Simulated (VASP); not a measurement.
# RhCl4 (Cmmm) in VASP: single point with PBE

Aim: the single point of RhCl4 with PBE.

Program: VASP 6.6.1. These are calculated values, not measurements. Logs are shortened: lines on timing, memory, paths and dates and some standing lists are left out, and cuts for length are marked.

### Step 1. The cell of the first run

Symmetry: Cmmm, No. 65, orthorhombic system. The conventional cell has a = 8.561 Å, b = 9.102 Å, c = 3.401 Å, α = 90.00°, β = 90.00°, γ = 90.00°. Rh (site symmetry mmm) has 6 Cl at 2.29 to 2.35 Å within 3.0 Å. Within 3.1 Å of Cl (site symmetry m2m) lie 2 Rh at 2.35 Å. Within 3.0 Å of Cl (site symmetry 2mm) lie 1 Rh at 2.29 Å.

The cell was generated, and may not be a known phase.

### Step 2. Single point, PBE, collinear spin, ferromagnetic start

File INCAR:

```
  PREC = Accurate
  ENCUT = 500
  EDIFF = 1E-6
  ISMEAR = 0
  SIGMA = 0.15
  LREAL = F
  LASPH = T
  NELM = 200
  ALGO = Normal
  ISIF = 2
  LWAVE = F
  LCHARG = F
  ISPIN = 2
  MAGMOM = 1 0 0 0 0
  LORBIT = 11
  LMAXMIX = 4
  GGA = PE
  NBANDS = 34
  GGA_COMPAT = F
```

File KPOINTS:

```
regular mesh
0
Gamma
  2 2 3
```

File POSCAR:

```
RhCl4
1.0
    4.2802513417     -4.5511421027      0.0000000000
    4.2802513417      4.5511421027      0.0000000000
    0.0000000000      0.0000000000      3.4014731611
Rh Cl
1 4
Direct
    0.0000000000      0.0000000000      0.0000000000
    0.8213978051      0.1786021949      0.5000000000
    0.1786021949      0.8213978051      0.5000000000
    0.2670841289      0.2670841289      0.0000000000
    0.7329158711      0.7329158711      0.0000000000
```

Potentials or basis: VASP PAW PBE potentials, release 64 (Rh_pv, Cl).

The run is started by

```bash
$ cat potpaw_PBE.64/Rh_pv/POTCAR potpaw_PBE.64/Cl/POTCAR > POTCAR
$ mpirun -np 1 vasp_std > vasp.out
```

OUTCAR:

```text
PREC = Accurate
   ENCUT = 500
   EDIFF = 1E-6
   ISMEAR = 0
   LREAL = F
   LASPH = T
   NELM = 200
   ISIF = 2
   ISPIN = 2
   LORBIT = 11
   GGA = PE

 ion  position               nearest neighbor table
   1  0.000  0.000  0.000-   4 2.29   5 2.29   2 2.35   3 2.35   2 2.35   3 2.35
   2  0.821  0.179  0.500-   1 2.35   1 2.35
   3  0.179  0.821  0.500-   1 2.35   1 2.35
   4  0.267  0.267  0.000-   1 2.29
   5  0.733  0.733  0.000-   1 2.29

  LATTYP: Found a base centered orthorhombic cell.
 ALAT       =     8.5605026834
 B/A-ratio  =     1.0632885173
 C/A-ratio  =     0.3973450260

  Lattice vectors:

 A1 = (   4.2802513417,  -4.5511421027,   0.0000000000)
 A2 = (   4.2802513417,   4.5511421027,   0.0000000000)
 A3 = (   0.0000000000,   0.0000000000,   3.4014731611)

Analysis of symmetry for initial positions (statically):
=====================================================================
 Subroutine PRICEL returns:
 Original cell was already a primitive cell.

 Routine SETGRP: Setting up the symmetry group for a
 base centered orthorhombic supercell.

 Subroutine GETGRP returns: Found  8 space group operations
 (whereof  8 operations were pure point group operations)
 out of a pool of  8 trial point group operations.

The static configuration has the point symmetry D_2h.

Analysis of symmetry for dynamics (positions and initial velocities):
=====================================================================
 Subroutine PRICEL returns:
 Original cell was already a primitive cell.

 Routine SETGRP: Setting up the symmetry group for a
 base centered orthorhombic supercell.

 Subroutine GETGRP returns: Found  8 space group operations
 (whereof  8 operations were pure point group operations)
 out of a pool of  8 trial point group operations.

The dynamic configuration has the point symmetry D_2h.

Analysis of structural, dynamic, and magnetic symmetry:
=====================================================================
 Subroutine PRICEL returns:
 Original cell was already a primitive cell.

 Routine SETGRP: Setting up the symmetry group for a
 base centered orthorhombic supercell.

 Subroutine GETGRP returns: Found  8 space group operations
 (whereof  8 operations were pure point group operations)
 out of a pool of  8 trial point group operations.

The overall configuration has the point symmetry D_2h.

 Subroutine INISYM returns: Found  8 space group operations
 (whereof  8 operations are pure point group operations),
 and found     1 'primitive' translations

----------------------------------------------------------------------------------------

                                     Primitive cell

  volume of cell :     132.5216

  direct lattice vectors                    reciprocal lattice vectors
     4.280251342 -4.551142103  0.000000000     0.116815570 -0.109862533  0.000000000
     4.280251342  4.551142103  0.000000000     0.116815570  0.109862533  0.000000000
     0.000000000  0.000000000  3.401473161     0.000000000  0.000000000  0.293990266

  length of vectors
     6.247675247  6.247675247  3.401473161     0.160361010  0.160361010  0.293990266

  position of ions in fractional coordinates (direct lattice)
     0.000000000  0.000000000  0.000000000
     0.821397805  0.178602195  0.500000000
     0.178602195  0.821397805  0.500000000
     0.267084129  0.267084129  0.000000000
     0.732915871  0.732915871  0.000000000

  ion indices of the primitive-cell ions
   primitive index   ion index
                 1           1
                 2           2
                 3           3
                 4           4
                 5           5

----------------------------------------------------------------------------------------

 KPOINTS: regular mesh

Automatic generation of k-mesh.
 Grid dimensions read from file:
 generate k-points for:    2    2    3

 Generating k-lattice:

  Cartesian coordinates                     Fractional coordinates (reciprocal lattice)
     0.058407785 -0.054931267  0.000000000     0.500000000  0.000000000  0.000000000
     0.058407785  0.054931267  0.000000000     0.000000000  0.500000000  0.000000000
     0.000000000  0.000000000  0.097996755     0.000000000  0.000000000  0.333333333

  Length of vectors
     0.080180505  0.080180505  0.097996755

  Shift w.r.t. Gamma in fractional coordinates (k-lattice)
     0.000000000  0.000000000  0.000000000

 Subroutine IBZKPT returns following result:
 ===========================================

 Found      6 irreducible k-points:

 Following reciprocal coordinates:
            Coordinates               Weight
  0.000000  0.000000  0.000000      1.000000
  0.500000  0.000000  0.000000      2.000000
  0.500000  0.500000  0.000000      1.000000
  0.000000  0.000000  0.333333      2.000000
  0.500000  0.000000  0.333333      4.000000
  0.500000  0.500000  0.333333      2.000000
   k-points           NKPTS =      6   k-points in BZ     NKDIM =      6   number of bands    NBANDS=     34
   number of dos      NEDOS =    301   number of ions     NIONS =      5
   total plane-waves  NPLWV =  64512
   dimension x,y,z NGX =    48 NGY =   48 NGZ =   28
   dimension x,y,z NGXF=    96 NGYF=   96 NGZF=   56
   ions per type =               1   4
   NGX,Y,Z   is equivalent  to a cutoff of  12.77, 12.77, 13.68 a.u.
   NGXF,Y,Z  is equivalent  to a cutoff of  25.54, 25.54, 27.37 a.u.
 SYSTEM =  unknown system
   PREC   = accura    normal or accurate (medium, high low for compatibility)
   ISTART =      0    job   : 0-new  1-cont  2-samecut
   ICHARG =      2    charge: 1-file 2-atom 10-const
   ISPIN  =      2    spin polarized calculation?
   LNONCOLLINEAR =      F non collinear calculations
   LSORBIT =      F    spin-orbit coupling
   LASPH  =      T    aspherical Exc in radial PAW
   ENCUT  =  500.0 eV  36.75 Ry    6.06 a.u.  11.39 11.39  6.20*2*pi/ulx,y,z
   NELM   =    200;   NELMIN=  2; NELMDL= -5     # of ELM steps
   EDIFF  = 0.1E-05   stopping-criterion for ELM
   LREAL  =      F    real-space projection
   EDIFFG = 0.1E-04   stopping-criterion for IOM
   NSW    =      0    number of steps for IOM
   IBRION =     -1    ionic relax: 0-MD 1-quasi-New 2-CG
   NFREE  =      0    steps in history (QN), initial steepest desc. (CG)
   ISIF   =      2    stress and relaxation
   ISYM   =      2    0-nonsym 1-usesym 2-fastsym
   POTIM  = 0.5000    time-step for ionic-motion
   TEBEG  =    0.0;   TEEND  =   0.0 temperature during run
   PSTRESS=    0.0 pullay stress
   NELECT =      43.0000    total number of electrons
   NUPDOWN=      -1.0000    fix difference up-down
   EMIN   =  10.00;   EMAX   =-10.00  energy-range for DOS
   EFERMI =   0.00;   METHOD = LEGACY
   ISMEAR =     0;   SIGMA  =   0.15  broadening in eV -4-tet -1-fermi 0-gaus
   EFERMI_NEDOS =   21; number of points for ismear=-14 and -15
   IALGO  =     38    algorithm
   IMIX   =      4    mixing-type and parameters
     AMIX     =   0.40;   BMIX     =  1.00
     AMIX_MAG =   1.60;   BMIX_MAG =  1.00
  volume/ion in A,a.u.               =      26.50       178.86
  Fermi-wavevector in a.u.,A,eV,Ry     =   1.124956  2.125858 17.218517  1.265525
  Thomas-Fermi vector in A             =   2.261630
   LORBIT       =     11    0 simple, 1 ext, 2 COOP (PROOUT), +10 PAW based schemes
   GGA     = PE    functional components
   LHFCALC =     F    Hartree Fock is set to
   AEXX    =    0.0000 exact exchange contribution
   IVDW    =     0    specifies the selected vdW correction
   LEPSILON=     F    determine dielectric tensor
   LRPA    =     F    only Hartree local field effects (RPA)
 spin polarized calculation
 Gauss-broadening in eV      SIGMA  =   0.15
  energy-cutoff  :      500.00
  volume of cell :      132.52
 maximum number of plane-waves:      3384
 NGX is ok and might be reduce to    48
   NGX = 23   NGY = 23   NGZ = 13

 number of electron      43.0000005 magnetization       0.0015234

 Free energy of the ion-electron system (eV)
  ---------------------------------------------------
  ext. energy  EPLUGINS =         0.00000000
  ---------------------------------------------------
  free energy    TOTEN  =       -16.88406306 eV

  energy without entropy =      -16.84836789  energy(sigma->0) =      -16.86621547

 E-fermi :   0.6387     XC(G=0):  -8.2717

 val. band max:        0.5851391599   @ k =   0.5000   0.5000   0.3333
 cond. band min:       0.7493046184   @ k =   0.5000   0.5000   0.0000
 fundamental gap:      0.1641654585
 Fermi energy:         0.6387313513

 spin component 1

 k-point     1 :       0.0000    0.0000    0.0000
  band No.  band energies     occupation
      1     -46.0214      1.00000
      2     -46.0197      1.00000
      3     -45.9761      1.00000
      4     -14.7425      1.00000
      5     -13.9929      1.00000
      6     -13.2724      1.00000
[... 205 lines left out ...]
     32      12.4076      0.00000
     33      12.4689      0.00000
 Fermi energy:         0.6387313513

 spin component 2

 k-point     1 :       0.0000    0.0000    0.0000
  band No.  band energies     occupation
      1     -46.0212      1.00000
      2     -46.0189      1.00000
      3     -45.9754      1.00000
      4     -14.7424      1.00000
      5     -13.9929      1.00000
      6     -13.2721      1.00000
[... 205 lines left out ...]
     32      12.4078      0.00000
     33      12.4690      0.00000
 [bands above 33 left out]

------------------------ aborting loop because EDIFF is reached ----------------------------------------

  FORCE on cell =-STRESS in cart. coord.  units (eV):
  Direction    XX          YY          ZZ          XY          YZ          ZX
  --------------------------------------------------------------------------------------
  -------------------------------------------------------------------------------------
  Total       -0.0528938      0.1275260      0.0085232      0.0000000      0.0000000      0.0000000
  in kB       -0.6394822      1.5417809      0.1030455      0.0000000      0.0000000      0.0000000
  external PRESSURE =       0.3351147 kB  Pullay stress =       0.0000000 kB

 VOLUME and BASIS-vectors are now :
 -----------------------------------------------------------------------------
  energy-cutoff  :      500.00
  volume of cell :      132.52
      direct lattice vectors                 reciprocal lattice vectors
     4.280251342 -4.551142103  0.000000000     0.116815570 -0.109862533  0.000000000
     4.280251342  4.551142103  0.000000000     0.116815570  0.109862533  0.000000000
     0.000000000  0.000000000  3.401473161     0.000000000  0.000000000  0.293990266

 POSITION                                       TOTAL-FORCE (eV/Angst)
 -----------------------------------------------------------------------------------
      0.00000      0.00000      0.00000        -0.000000      0.000000      0.000000
      4.28025     -2.92545      1.70074        -0.000000     -0.009900      0.000000
      4.28025      2.92545      1.70074        -0.000000      0.009900     -0.000000
      2.28637      0.00000      0.00000        -0.026523      0.000000      0.000000
      6.27413      0.00000      0.00000         0.026523      0.000000     -0.000000
 -----------------------------------------------------------------------------------
    total drift:                               -0.000000     -0.000000      0.000000

  FREE ENERGIE OF THE ION-ELECTRON SYSTEM (eV)
  ---------------------------------------------------
  free  energy   TOTEN  =       -16.8840630607 eV

  energy  without entropy=      -16.8483678880  energy(sigma->0) =      -16.86621547

 total charge

# of ion       s       p       d       tot
------------------------------------------
    1        0.338   6.316   6.972  13.625
    2        1.611   3.444   0.000   5.055
    3        1.611   3.444   0.000   5.055
    4        1.613   3.422   0.000   5.035
    5        1.613   3.422   0.000   5.035
--------------------------------------------------
tot          6.785  20.048   6.972  33.805

 magnetization (x)

# of ion       s       p       d       tot
------------------------------------------
    1        0.000   0.000   0.001   0.001
    2        0.000   0.000   0.000   0.000
    3        0.000   0.000   0.000   0.000
    4        0.000   0.000   0.000   0.000
    5        0.000   0.000   0.000   0.000
--------------------------------------------------
tot          0.000   0.000   0.001   0.001
```

Wall time 1.7 min (1 thread of Intel Xeon 8481C, shared host); peak memory 0.29 GiB.

Results:

* Free energy: -16.8841 eV
* Pressure: 0.0 GPa
* Largest force: 0.027 eV/Å
* Net moment: 0.00 μB per cell
* Valence electrons inside the program's atomic spheres: Rh 13.62; Cl 5.05, 5.04 (each value once)

Forces on the atoms (eV/Å):
```
Rh   0.000  0.000  0.000
Cl   0.000 -0.010  0.000
Cl   0.000  0.010  0.000
Cl  -0.027  0.000  0.000
Cl   0.027  0.000  0.000
```

Levels at points of the mesh, in eV from the Fermi level:
Spin up:
```
           k point  band 18  band 19  band 20  band 21  band 22  band 23  band 24  band 25
(0.00, 0.00, 0.00)    -1.06    -0.51    -0.40    -0.36     0.36     1.80     2.30     6.23
(0.50, 0.00, 0.00)    -1.13    -0.76    -0.41    -0.16     0.33     1.80     2.32     7.78
(0.50, 0.50, 0.00)    -1.49    -0.96    -0.47     0.11     0.35     1.73     1.79     8.41
```
Spin down:
```
           k point  band 19  band 20  band 21  band 22  band 23  band 24
(0.00, 0.00, 0.00)    -0.51    -0.40    -0.36     0.36     1.80     2.30
(0.50, 0.00, 0.00)    -0.76    -0.41    -0.16     0.33     1.80     2.32
(0.50, 0.50, 0.00)    -0.96    -0.47     0.11     0.35     1.73     1.79
```

Caveat: the k points lie up to 0.62 Å⁻¹ apart; this functional lacks dispersion, which binds layers or chains, so the pressure and a relaxed spacing across them are unreliable.
